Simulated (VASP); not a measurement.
# Nb (P6_3/mmc) in VASP: a series of runs

The runs below take Nb through relaxation of cell and atoms, single point, with LDA.

All numbers are computed with VASP 6.6.1; they aren't measurements. Logs are shortened: lines on timing, memory, paths and dates and some standing lists are left out, and cuts for length are marked.

## (1) The cell of the first run

Symmetry: P6_3/mmc, No. 194, hexagonal system. The conventional cell has a = 2.960 Å, b = 2.960 Å, c = 4.834 Å, α = 90.00°, β = 90.00°, γ = 120.00°. Nb (site symmetry -6m2) has 12 Nb at 2.96 Å within 3.9 Å.

This isn't the form of Nb at room conditions, which is bcc.

## (2) Relaxation of cell and atoms, LDA

INCAR

```
ALGO = Normal ; EDIFF = 1E-7
EDIFFG = -0.02 ; ENCUT = 500
GGA = CA ; GGA_COMPAT = F
IBRION = 2 ; ISIF = 3
ISMEAR = -1 ; LASPH = T
LCHARG = F ; LREAL = F
LWAVE = F ; NELM = 120
NELMIN = 4 ; NSW = 80
PREC = Accurate ; SIGMA = 0.1
```

KPOINTS

```
k-points
0
Gamma
  10 10 5
```

POSCAR

```
Nb
1.0
    2.9600000000      0.0000000000      0.0000000000
   -1.4800000000      2.5634351952      0.0000000000
    0.0000000000      0.0000000000      4.8336800000
Nb
2
Direct
    0.3333333333      0.6666666667      0.2500000000
    0.6666666667      0.3333333333      0.7500000000
```

Potentials or basis: VASP PAW LDA potentials, release 64 (Nb_sv).

Started as:

```sh
> cat potpaw_LDA.64/Nb_sv/POTCAR > POTCAR
> mpirun -np 1 vasp_std > vasp.out
```

OUTCAR:

```text
EDIFF = 1E-7
   EDIFFG = -0.02
   ENCUT = 500
   GGA = CA
   IBRION = 2
   ISIF = 3
   ISMEAR = -1
   LASPH = T
   LREAL = F
   NELM = 120
   NELMIN = 4
   NSW = 80
   PREC = Accurate

 ion  position               nearest neighbor table
   1  0.333  0.667  0.250-   2 2.96   2 2.96   2 2.96   2 2.96   2 2.96   2 2.96
   2  0.667  0.333  0.750-   1 2.96   1 2.96   1 2.96   1 2.96   1 2.96   1 2.96

  LATTYP: Found a hexagonal cell.
 ALAT       =     2.9600000000
 C/A-ratio  =     1.6330000000

  Lattice vectors:

 A1 = (   2.9600000000,   0.0000000000,   0.0000000000)
 A2 = (  -1.4800000000,   2.5634351952,   0.0000000000)
 A3 = (   0.0000000000,   0.0000000000,   4.8336800000)

Analysis of symmetry for initial positions (statically):
=====================================================================
 Subroutine PRICEL returns:
 Original cell was already a primitive cell.

 Routine SETGRP: Setting up the symmetry group for a
 hexagonal supercell.

 Subroutine GETGRP returns: Found 24 space group operations
 (whereof 12 operations were pure point group operations)
 out of a pool of 24 trial point group operations.

The static configuration has the point symmetry D_3d.
 The point group associated with its full space group is D_6h.

Analysis of symmetry for dynamics (positions and initial velocities):
=====================================================================
 Subroutine PRICEL returns:
 Original cell was already a primitive cell.

 Routine SETGRP: Setting up the symmetry group for a
 hexagonal supercell.

 Subroutine GETGRP returns: Found 24 space group operations
 (whereof 12 operations were pure point group operations)
 out of a pool of 24 trial point group operations.

The dynamic configuration has the point symmetry D_3d.
 The point group associated with its full space group is D_6h.

 Subroutine INISYM returns: Found 24 space group operations
 (whereof 12 operations are pure point group operations),
 and found     1 'primitive' translations

----------------------------------------------------------------------------------------

                                     Primitive cell

  volume of cell :      36.6768

  direct lattice vectors                    reciprocal lattice vectors
[... 89 lines left out ...]
   EDIFFG = -.2E-01   stopping-criterion for IOM
   NSW    =     80    number of steps for IOM
   IBRION =      2    ionic relax: 0-MD 1-quasi-New 2-CG
   NFREE  =      1    steps in history (QN), initial steepest desc. (CG)
   ISIF   =      3    stress and relaxation
   ISYM   =      2    0-nonsym 1-usesym 2-fastsym
   POTIM  = 0.5000    time-step for ionic-motion
   TEBEG  =    0.0;   TEEND  =   0.0 temperature during run
   PSTRESS=    0.0 pullay stress
   NELECT =      26.0000    total number of electrons
   NUPDOWN=      -1.0000    fix difference up-down
   EMIN   =  10.00;   EMAX   =-10.00  energy-range for DOS
   EFERMI =   0.00;   METHOD = LEGACY
   ISMEAR =    -1;   SIGMA  =   0.10  broadening in eV -4-tet -1-fermi 0-gaus
   EFERMI_NEDOS =   21; number of points for ismear=-14 and -15
   IALGO  =     38    algorithm
   IMIX   =      4    mixing-type and parameters
     AMIX     =   0.40;   BMIX     =  1.00
     AMIX_MAG =   1.60;   BMIX_MAG =  1.00
  volume/ion in A,a.u.               =      18.34       123.75
  Fermi-wavevector in a.u.,A,eV,Ry     =   1.459717  2.758465 28.990932  2.130773
  Thomas-Fermi vector in A             =   2.576251
   LORBIT       =      0    0 simple, 1 ext, 2 COOP (PROOUT), +10 PAW based schemes
   GGA     = CA    functional components
   LHFCALC =     F    Hartree Fock is set to
   AEXX    =    0.0000 exact exchange contribution
   IVDW    =     0    specifies the selected vdW correction
   LEPSILON=     F    determine dielectric tensor
   LRPA    =     F    only Hartree local field effects (RPA)
 conjugate gradient relaxation of ions
 non-spin polarized calculation
  energy-cutoff  :      500.00
  volume of cell :       36.68
 maximum number of plane-waves:       960
 NGX is ok and might be reduce to    24

--------------------------------------- Ionic step        1  -------------------------------------------

 number of electron      25.9999999 magnetization

 Free energy of the ion-electron system (eV)
  ---------------------------------------------------
  ext. energy  EPLUGINS =         0.00000000
  ---------------------------------------------------
  free energy    TOTEN  =       -21.75224857 eV

  energy without entropy =      -21.64569420  energy(sigma->0) =      -21.69897138

------------------------ aborting loop because EDIFF is reached ----------------------------------------

  FORCE on cell =-STRESS in cart. coord.  units (eV):
  Direction    XX          YY          ZZ          XY          YZ          ZX
  --------------------------------------------------------------------------------------
  -------------------------------------------------------------------------------------
  Total       -2.1592694     -2.1592694     -0.1348715      0.0000000      0.0000000      0.0000000
  in kB      -94.3247059    -94.3247059     -5.8916748      0.0000000      0.0000000      0.0000000
  external PRESSURE =     -64.8470288 kB  Pullay stress =       0.0000000 kB
[... 275 lines left out ...]
--------------------------------------- Ionic step        9  -------------------------------------------

 number of electron      25.9999998 magnetization

 Free energy of the ion-electron system (eV)
  ---------------------------------------------------
  ext. energy  EPLUGINS =         0.00000000
  ---------------------------------------------------
  free energy    TOTEN  =       -21.92544147 eV

  energy without entropy =      -21.84311183  energy(sigma->0) =      -21.88427665

 E-fermi :  11.6823     XC(G=0): -12.8062

 val. band max:       11.6677486128   @ k =   0.1000   0.0000   0.0000
 cond. band min:      11.7154367575   @ k =   0.2000   0.1000   0.2000
 fundamental gap:      0.0476881447
 Fermi energy:        11.6823069738

 k-point     1 :       0.0000    0.0000    0.0000
  band No.  band energies     occupation
      1     -42.7293      2.00000
      2     -42.5792      2.00000
      3     -19.4565      2.00000
      4     -18.3740      2.00000
      5     -18.0485      2.00000
      6     -18.0485      2.00000
[... 457 lines left out ...]
      4     -19.5009      2.00000
      5     -18.7762      2.00000
      6     -18.5364      2.00000
[... 9 lines left out ...]
     16      15.2771      0.00000
     17      15.9698      0.00000

 [... further k-points ...]
[... 5 lines left out ...]
  --------------------------------------------------------------------------------------
  -------------------------------------------------------------------------------------
  Total       -0.0005953     -0.0005953      0.0110917      0.0000000      0.0000000      0.0000000
  in kB       -0.0270605     -0.0270605      0.5041738      0.0000000      0.0000000      0.0000000
  external PRESSURE =       0.1500176 kB  Pullay stress =       0.0000000 kB
[... 17 lines left out ...]
  FREE ENERGIE OF THE ION-ELECTRON SYSTEM (eV)
  ---------------------------------------------------
  free  energy   TOTEN  =       -21.9254414670 eV

  energy  without entropy=      -21.8431118272  energy(sigma->0) =      -21.88427665

 reached required accuracy - stopping structural energy minimisation
```

Wall time 3.1 min (1 thread of Intel Xeon 8481C, shared host); peak memory 0.16 GiB.

Results:

```
Free energy                           : -21.9254 eV
Relaxed volume                        : 17.62 Å³/atom
Relaxed cell                          : a = 2.798 Å, b = 2.798 Å, c = 5.198 Å, α = 90.00°, β = 90.00°, γ = 120.00°
Space group after relaxing (to 0.1 Å) : P6_3/mmc (No. 194)
Energy gained by relaxing             : 86.6 meV/atom
Ionic steps                           : 9
Pressure after relaxing               : 0.0 GPa
Band gap on the k mesh                : zero (bands 13 and 14 overlap by 2.11 eV)
```

The path:
```csv
step,energy change (eV),largest force (eV/Å),pressure (GPa),volume (Å³)
1,0.0000,0.0000,-6.48,36.68
2,-0.0035,0.0000,14.44,32.85
3,-0.0614,0.0000,3.21,34.66
4,-0.1503,0.0000,4.77,34.34
5,-0.1552,0.0000,5.58,34.22
6,-0.1222,0.0000,-8.01,37.03
7,-0.1730,0.0000,0.04,35.25
8,-0.1730,0.0000,0.14,35.23
9,-0.1732,0.0000,0.02,35.25
```

Final structure:
```
CELL_PARAMETERS angstrom
2.79832 0.00000 0.00000
-1.39916 2.42342 0.00000
0.00000 0.00000 5.19762
ATOMIC_POSITIONS crystal
Nb 0.33333 0.66667 0.25000
Nb 0.66667 0.33333 0.75000
```

## (3) Single point, LDA

This run uses another cell than the first one, of 17.99 Å³/atom.

INCAR

```
SYSTEM = Nb
ALGO = Normal
EDIFF = 1E-6
ENCUT = 500
GGA = CA
GGA_COMPAT = .FALSE.
ISIF = 2
ISMEAR = -1
LASPH = .TRUE.
LCHARG = .TRUE.
LELF = .TRUE.
LREAL = .FALSE.
LVHAR = .TRUE.
LWAVE = .FALSE.
NBANDS = 20
NELM = 120
PREC = Accurate
SIGMA = 0.1
```

KPOINTS

```
k-points
0
G
  10 10 5
  0 0 0
```

POSCAR

```
Nb
1.0
    2.8167668166      0.0000000000      0.0000000000
   -1.4083834083      2.4393916197      0.0000000000
    0.0000000000      0.0000000000      5.2371071868
Nb
2
Direct
    0.3333333333      0.6666666667      0.2500000000
    0.6666666667      0.3333333333      0.7500000000
```

Potentials or basis: VASP PAW LDA potentials, release 64 (Nb_sv).

Started as:

```sh
> cat potpaw_LDA.64/Nb_sv/POTCAR > POTCAR
> mpirun -np 1 vasp_std > vasp.out
```

It took 26 s on 1 thread of Intel Xeon (Emerald Rapids), shared host; peak memory 0.15 GiB.

Results (log left out):

| Property | Result |
| --- | --- |
| Free energy | -21.9178 eV |
| Pressure | -3.6 GPa |
| Band gap on the k mesh | zero (bands 13 and 14 overlap by 2.04 eV) |

Stress tensor (GPa, compression positive):
```
-3.70  0.00  0.00
 0.00 -3.70  0.00
 0.00  0.00 -3.34
```

Levels at points of the mesh, in eV from the Fermi level:
```csv
k point,band 11,band 12,band 13,band 14,band 15,band 16
"(0.00, 0.00, 0.00)",-1.23,0.30,0.30,0.46,0.73,0.73
"(0.50, 0.00, 0.00)",-3.46,-0.70,0.31,0.43,0.81,4.53
```

Caveat: the cell stands under tension.

## (4) Single point, LDA

This run uses another cell than the first one, of 17.64 Å³/atom.

INCAR

```
ALGO = Normal
EDIFF = 1E-6
ENCUT = 500
GGA = CA
GGA_COMPAT = False
ISIF = 2
ISMEAR = -1
LASPH = True
LCHARG = False
LREAL = False
LWAVE = False
NBANDS = 20
NELM = 120
PREC = Accurate
SIGMA = 0.1
```

KPOINTS

```
k-points
0
Gamma
  10 10 5
```

POSCAR

```
Nb
1.0
    2.7982349195      0.0000000000      0.0000000000
   -1.3991174597      2.4233425260      0.0000000000
    0.0000000000      0.0000000000      5.2026515367
Nb
2
Direct
    0.3333333333      0.6666666667      0.2500000000
    0.6666666667      0.3333333333      0.7500000000
```

Started as:

```sh
> cat potpaw_LDA.64/Nb_sv/POTCAR > POTCAR
> mpirun -np 1 vasp_std > vasp.out
```

It took 16 s on 1 thread of Intel Xeon 8481C, shared host; peak memory 0.14 GiB.

Results (log left out):

```yaml
Free_energy: -21.9254 eV
Pressure: -0.1 GPa
Band_gap_on_the_k_mesh: zero (bands 13 and 14 overlap by 2.11 eV)
```

Stress tensor (GPa, compression positive):
```
-0.16  0.00  0.00
 0.00 -0.16  0.00
 0.00  0.00 -0.08
```

Levels at points of the mesh, in eV from the Fermi level:
| k point | band 10 | band 11 | band 12 | band 13 | band 14 | band 15 | band 16 | band 17 |
| --- | --- | --- | --- | --- | --- | --- | --- | --- |
| (0.00, 0.00, 0.00) | -4.07 | -1.27 | 0.29 | 0.29 | 0.52 | 0.73 | 0.73 | 2.80 |
| (0.50, 0.00, 0.00) | -3.56 | -3.53 | -0.73 | 0.32 | 0.47 | 0.80 | 4.64 | 6.00 |

## (5) Summary

| task | cell | gap on the mesh (eV) | pressure (GPa) |
| --- | --- | --- | --- |
| relaxation of cell and atoms | relaxed from a = 2.960, b = 2.960, c = 4.834 Å, angles 90.0, 90.0, 120.0°, 2 atoms | none | 0.0 |
| single point | a = 2.817, b = 2.817, c = 5.237 Å, angles 90.0, 90.0, 120.0°, 2 atoms | none | -3.6 |
| single point | a = 2.798, b = 2.798, c = 5.203 Å, angles 90.0, 90.0, 120.0°, 2 atoms | none | -0.1 |

Alike in all rows: level LDA; potentials or basis VASP PAW LDA potentials, release 64 (Nb_sv); no spin polarisation; k mesh 10 × 10 × 5; cutoff (eV) 500; smearing fermi-dirac 0.1 eV.

Caveats: the cell stands under tension (at least some runs).

Absolute energies hang on the potentials; compare differences alone.

The gap in the log of VASP goes by the Fermi energy; the results here count the filled bands.